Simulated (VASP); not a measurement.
# WS2 in VASP: single point with PBEsol

Aim: the single point of WS2 with PBEsol.

Everything below comes from runs of VASP 6.6.1. Logs are shortened: lines on timing, memory, paths and dates and some standing lists are left out, and cuts for length are marked.

## Step 1: The cell of the first run

The cell holds a sheet with vacuum, 3 atoms: a = 3.131 Å, b = 3.131 Å, c = 19.141 Å, α = 90.00°, β = 90.00°, γ = 120.00°.

## Step 2: Single point, PBEsol, non-collinear spin, zero start, spin-orbit coupling

The input, INCAR:

```
SYSTEM = WS2
  ALGO = Normal
  DIPOL = 0.5 0.5 0.500
  EDIFF = 1E-6
  ENCUT = 400
  GGA = PS
  GGA_COMPAT = .False.
  IDIPOL = 3
  ISIF = 2
  ISMEAR = 0
  LASPH = .True.
  LCHARG = .False.
  LDIPOL = .True.
  LMAXMIX = 4
  LORBIT = 11
  LORBMOM = .True.
  LREAL = .False.
  LSORBIT = .True.
  LWAVE = .False.
  MAGMOM = 0 0 0 0 0 0 0 0 0
  NBANDS = 39
  NELM = 200
  NELMDL = -8
  PREC = Accurate
  SIGMA = 0.03
```

The input, KPOINTS:

```
k-points
0
Gamma
  12 12 1
  0 0 0
```

The input, POSCAR:

```
WS2
1.0
    3.1307378767      0.0000000000      0.0000000000
   -1.5653689383      2.7112985338      0.0000000000
    0.0000000000      0.0000000000     19.1408872457
S W
2 1
Direct
    0.6666666667      0.3333333333      0.4179534573
    0.6666666667      0.3333333333      0.5820465427
    0.3333333333      0.6666666667      0.5000000000
```

Potentials or basis: VASP PAW PBE potentials, release 64 (S, W_sv).

Started as:

```
> cat potpaw_PBE.64/S/POTCAR potpaw_PBE.64/W_sv/POTCAR > POTCAR
> mpirun -np 1 vasp_ncl > vasp.out
```

OUTCAR:

```text
SYSTEM = WS2
   EDIFF = 1E-6
   ENCUT = 400
   GGA = PS
   ISIF = 2
   ISMEAR = 0
   LASPH = .True.
   LORBIT = 11
   LREAL = .False.
   LSORBIT = .True.
   NELM = 200
   NELMDL = -8
   PREC = Accurate

 ion  position               nearest neighbor table
   1  0.667  0.333  0.418-   3 2.39   3 2.39   3 2.39
   2  0.667  0.333  0.582-   3 2.39   3 2.39   3 2.39
   3  0.333  0.667  0.500-   1 2.39   2 2.39   1 2.39   2 2.39   1 2.39   2 2.39

  LATTYP: Found a hexagonal cell.
 ALAT       =     3.1307378767
 C/A-ratio  =     6.1138581381

  Lattice vectors:

 A1 = (   3.1307378767,   0.0000000000,   0.0000000000)
 A2 = (  -1.5653689383,   2.7112985338,   0.0000000000)
 A3 = (   0.0000000000,   0.0000000000,  19.1408872457)

Analysis of symmetry for initial positions (statically):
=====================================================================
 Subroutine PRICEL returns:
 Original cell was already a primitive cell.

 Routine SETGRP: Setting up the symmetry group for a
 hexagonal supercell.

 Subroutine GETGRP returns: Found 12 space group operations
 (whereof 12 operations were pure point group operations)
 out of a pool of 24 trial point group operations.

The static configuration has the point symmetry D_3h.

Analysis of symmetry for dynamics (positions and initial velocities):
=====================================================================
 Subroutine PRICEL returns:
 Original cell was already a primitive cell.

 Routine SETGRP: Setting up the symmetry group for a
 hexagonal supercell.

 Subroutine GETGRP returns: Found 12 space group operations
 (whereof 12 operations were pure point group operations)
 out of a pool of 24 trial point group operations.

The dynamic configuration has the point symmetry D_3h.

Analysis of structural, dynamic, and magnetic symmetry:
=====================================================================
 Subroutine PRICEL returns:
 Original cell was already a primitive cell.

 Routine SETGRP: Setting up the symmetry group for a
 hexagonal supercell.

 Subroutine GETGRP returns: Found 12 space group operations
 (whereof 12 operations were pure point group operations)
 out of a pool of 24 trial point group operations.

The overall configuration has the point symmetry D_3h.

 Subroutine INISYM returns: Found 12 space group operations
 (whereof 12 operations are pure point group operations),
 and found     1 'primitive' translations

----------------------------------------------------------------------------------------

                                     Primitive cell

  volume of cell :     162.4748

  direct lattice vectors                    reciprocal lattice vectors
     3.130737877  0.000000000  0.000000000     0.319413518  0.184413481  0.000000000
    -1.565368938  2.711298534  0.000000000     0.000000000  0.368826962  0.000000000
     0.000000000  0.000000000 19.140887246     0.000000000  0.000000000  0.052244182

  length of vectors
     3.130737877  3.130737877 19.140887246     0.368826962  0.368826962  0.052244182

  position of ions in fractional coordinates (direct lattice)
     0.666666667  0.333333333  0.417953457
     0.666666667  0.333333333  0.582046543
     0.333333333  0.666666667  0.500000000

  ion indices of the primitive-cell ions
   primitive index   ion index
                 1           1
                 2           2
                 3           3

----------------------------------------------------------------------------------------

 KPOINTS: k-points

Automatic generation of k-mesh.
 Grid dimensions read from file:
 generate k-points for:   12   12    1

 Generating k-lattice:

  Cartesian coordinates                     Fractional coordinates (reciprocal lattice)
[... 106 lines left out ...]

 dipolmoment           0.000000      0.000000     -0.000000 electrons x Angstroem

 Free energy of the ion-electron system (eV)
  ---------------------------------------------------
  ext. energy  EPLUGINS =         0.00000000
  ---------------------------------------------------
  free energy    TOTEN  =       -26.00229691 eV

  energy without entropy =      -26.00229691  energy(sigma->0) =      -26.00229691

 E-fermi :  -1.1290     XC(G=0):  -4.0963

 val. band max:       -1.4159890117   @ k =   0.3333   0.3333   0.0000
 cond. band min:       0.2364101898   @ k =   0.1667   0.1667   0.0000
 fundamental gap:      1.6523992015
 Fermi energy:        -1.1290346876

 k-point     1 :       0.0000    0.0000    0.0000
  band No.  band energies     occupation
      1     -75.5189      1.00000
      2     -75.5189      1.00000
      3     -45.5847      1.00000
      4     -45.5847      1.00000
      5     -36.9815      1.00000
      6     -36.9815      1.00000
[... 973 lines left out ...]
     37       6.0849      0.00000
     38       6.1300      0.00000

 [... further k-points ...]

 [bands above 38 left out]

------------------------ aborting loop because EDIFF is reached ----------------------------------------

 vacuum level on the upper side and lower side of the slab       (xc-potential included)        -0.191        -0.191

  FORCE on cell =-STRESS in cart. coord.  units (eV):
  Direction    XX          YY          ZZ          XY          YZ          ZX
  --------------------------------------------------------------------------------------
  -------------------------------------------------------------------------------------
  Total        0.6468445      0.6468445      0.2423107      0.0000000     -0.0000000      0.0000000
  in kB        6.3785851      6.3785851      2.3894454      0.0000000     -0.0000000      0.0000000
  external PRESSURE =       5.0488718 kB  Pullay stress =       0.0000000 kB

 VOLUME and BASIS-vectors are now :
 -----------------------------------------------------------------------------
  energy-cutoff  :      400.00
  volume of cell :      162.47
      direct lattice vectors                 reciprocal lattice vectors
     3.130737877  0.000000000  0.000000000     0.319413518  0.184413481  0.000000000
    -1.565368938  2.711298534  0.000000000     0.000000000  0.368826962  0.000000000
     0.000000000  0.000000000 19.140887246     0.000000000  0.000000000  0.052244182

 POSITION                                       TOTAL-FORCE (eV/Angst)
 -----------------------------------------------------------------------------------
      1.56537      0.90377      8.00000        -0.000000      0.000000     -0.086083
      1.56537      0.90377     11.14089        -0.000000      0.000000      0.086083
     -0.00000      1.80753      9.57044         0.000000     -0.000000      0.000000
 -----------------------------------------------------------------------------------
    total drift:                                0.000000     -0.000000     -0.000000

  FREE ENERGIE OF THE ION-ELECTRON SYSTEM (eV)
  ---------------------------------------------------
  free  energy   TOTEN  =       -26.0022969079 eV

  energy  without entropy=      -26.0022969079  energy(sigma->0) =      -26.00229691

 vacuum level on the upper side and lower side of the slab         3.943         3.943

 orbital moment (x)

 # of ion     p       d       tot
 ----------------------------------------
  1        -0.000   0.000  -0.000
  2         0.000   0.000   0.000
  3        -0.000  -0.000  -0.000
 ----------------------------------------
            0.000  -0.000   0.000

 orbital moment (y)

 # of ion     p       d       tot
 ----------------------------------------
  1         0.000   0.000   0.000
  2        -0.000   0.000  -0.000
  3        -0.000   0.000   0.000
 ----------------------------------------
           -0.000   0.000  -0.000

 orbital moment (z)

 # of ion     p       d       tot
 ----------------------------------------
  1         0.000   0.000   0.000
  2         0.000   0.000   0.000
  3         0.000   0.000   0.000
 ----------------------------------------
            0.000   0.000   0.000

 Spin-Orbit-Coupling matrix elements

 Ion:    1  E_soc:     -0.0030072
 l=   1
     0.0000000    -0.0004636    -0.0005764
    -0.0004636     0.0000000    -0.0004636
    -0.0005764    -0.0004636     0.0000000
 l=   2
     0.0000000     0.0000000     0.0000000     0.0000000     0.0000000
     0.0000000     0.0000000     0.0000000     0.0000000     0.0000000
     0.0000000     0.0000000     0.0000000     0.0000000     0.0000000
     0.0000000     0.0000000     0.0000000     0.0000000     0.0000000
     0.0000000     0.0000000     0.0000000     0.0000000     0.0000000
 l=   3
     0.0000000     0.0000000     0.0000000     0.0000000     0.0000000     0.0000000     0.0000000
     0.0000000     0.0000000     0.0000000     0.0000000     0.0000000     0.0000000     0.0000000
     0.0000000     0.0000000     0.0000000     0.0000000     0.0000000     0.0000000     0.0000000
     0.0000000     0.0000000     0.0000000     0.0000000     0.0000000     0.0000000     0.0000000
[... 29 lines left out ...]
 l=   2
     0.0000000    -0.0050091     0.0000000    -0.0050091    -0.0220826
    -0.0050091     0.0000000    -0.0159782    -0.0042930    -0.0050091
     0.0000000    -0.0159782     0.0000000    -0.0159782     0.0000000
    -0.0050091    -0.0042930    -0.0159782     0.0000000    -0.0050091
    -0.0220826    -0.0050091     0.0000000    -0.0050091     0.0000000
 l=   3
     0.0000000     0.0000000     0.0000000     0.0000000     0.0000000     0.0000000     0.0000000
     0.0000000     0.0000000     0.0000000     0.0000000     0.0000000     0.0000000     0.0000000
     0.0000000     0.0000000     0.0000000     0.0000000     0.0000000     0.0000000     0.0000000
     0.0000000     0.0000000     0.0000000     0.0000000     0.0000000     0.0000000     0.0000000
     0.0000000     0.0000000     0.0000000     0.0000000     0.0000000     0.0000000     0.0000000
     0.0000000     0.0000000     0.0000000     0.0000000     0.0000000     0.0000000     0.0000000
     0.0000000     0.0000000     0.0000000     0.0000000     0.0000000     0.0000000     0.0000000

 total charge

# of ion       s       p       d       tot
------------------------------------------
    1        1.353   2.353   0.000   3.706
    2        1.353   2.353   0.000   3.706
    3        2.327   6.350   3.437  12.114
--------------------------------------------------
tot          5.033  11.056   3.437  19.526

 magnetization (x)

# of ion       s       p       d       tot
------------------------------------------
    1        0.000  -0.000   0.000  -0.000
    2       -0.000   0.000   0.000   0.000
    3        0.000   0.000   0.000   0.000
--------------------------------------------------
tot          0.000   0.000   0.000   0.000

 magnetization (y)

# of ion       s       p       d       tot
------------------------------------------
    1        0.000   0.000   0.000   0.000
    2        0.000   0.000   0.000   0.000
    3        0.000  -0.000   0.000  -0.000
--------------------------------------------------
tot          0.000   0.000   0.000   0.000

 magnetization (z)

# of ion       s       p       d       tot
------------------------------------------
    1       -0.000   0.000   0.000  -0.000
    2       -0.000   0.000   0.000  -0.000
    3       -0.000  -0.000   0.000  -0.000
--------------------------------------------------
tot         -0.000  -0.000   0.000  -0.000
```

Wall time 11 min (1 thread of Oxide Virtual Turin-like, shared host); peak memory 0.48 GiB.

What came out:

| Quantity | Value |
| --- | --- |
| Free energy | -26.0023 eV |
| Largest force | 0.086 eV/Å |
| Net moment | 0.00 μB per cell |
| Valence electrons inside the program's atomic spheres | S 3.71; W 12.11 |

Forces in eV/Å, atoms in the order of the input:
```
S    0.000  0.000 -0.086
S    0.000  0.000  0.086
W    0.000  0.000  0.000
```

Moments on the atoms (μB; x, y, z):
```
S   0.00 0.00 0.00
S   0.00 0.00 0.00
W   0.00 0.00 0.00
```

Caveat: the PAW data sets were made with another functional, which shifts forces and pressure a little.
